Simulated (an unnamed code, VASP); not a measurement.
Two plane-wave programs on SnTe

The input INCAR:

```
SYSTEM = SnTe
PREC = Accurate
ENCUT = 500
EDIFF = 1E-6
ISMEAR = 0
SIGMA = 0.05
LREAL = .False.
LASPH = .True.
NELM = 120
ALGO = Normal
ISIF = 2
LWAVE = .False.
LCHARG = .False.
GGA = PS
NBANDS = 17
GGA_COMPAT = .False.
```

KPOINTS

```
regular mesh
0
Gamma
  8 8 8
  0 0 0
```

POSCAR

```
SnTe
1.0
    0.0000000000      3.1600970396      3.1600970396
    3.1600970396      0.0000000000      3.1600970396
    3.1600970396      3.1600970396      0.0000000000
Sn Te
1 1
Direct
    0.5000000000      0.5000000000      0.5000000000
    0.0000000000      0.0000000000      0.0000000000
```

Input for the unnamed code:

```yaml
crystal:
  lattice:
    - [0.0, 3.1600970396, 3.1600970396]
    - [3.1600970396, 0.0, 3.1600970396]
    - [3.1600970396, 3.1600970396, 0.0]
  atoms:
    - { symbol: Sn, position: [0.5, 0.5, 0.5] }
    - { symbol: Te, position: [0.0, 0.0, 0.0] }
basis:
  ecutwfc: 420
  ecutrho_ratio: 4
kpoints:
  mp_grid: { grid: [8, 8, 8] }
hamiltonian:
  xc: pbesol
scf:
  occupations: { method: gaussian, width: 0.05 }
output:
  forces: true
  stress: true
  eigenvalues: true
```

Alike in both runs: task single point; functional PBEsol; k mesh 8 × 8 × 8; occupations gaussian, width 0.05 eV; no spin polarisation.

|  | VASP | unnamed code |
| --- | --- | --- |
| version | VASP 6.6.1 | unnamed code |
| potentials or method | VASP PAW PBE potentials, release 64 (Sn_d, Te) | scalar-relativistic, plane waves, PAW |
| plane-wave cutoff (eV) | 500 | 420 |
| valence electrons in the cell | 20 | 30 |

|  | VASP | unnamed code | unnamed code less VASP |
| --- | --- | --- | --- |
| gap on the k mesh at the Fermi level (eV) | 0.12 | 0.12 | -0.001 |
| least direct gap on the mesh (eV) | 0.12 | 0.12 | -0.001 |
| pressure (GPa) | -0.7 | -0.7 | +0.02 |

VASP's potentials were made for PBE, not for PBEsol. VASP's potentials hold 20 valence electrons a cell and the unnamed code's 30, so a difference there can come from the potentials and not from the codes.

Neither program's run includes spin-orbit coupling.
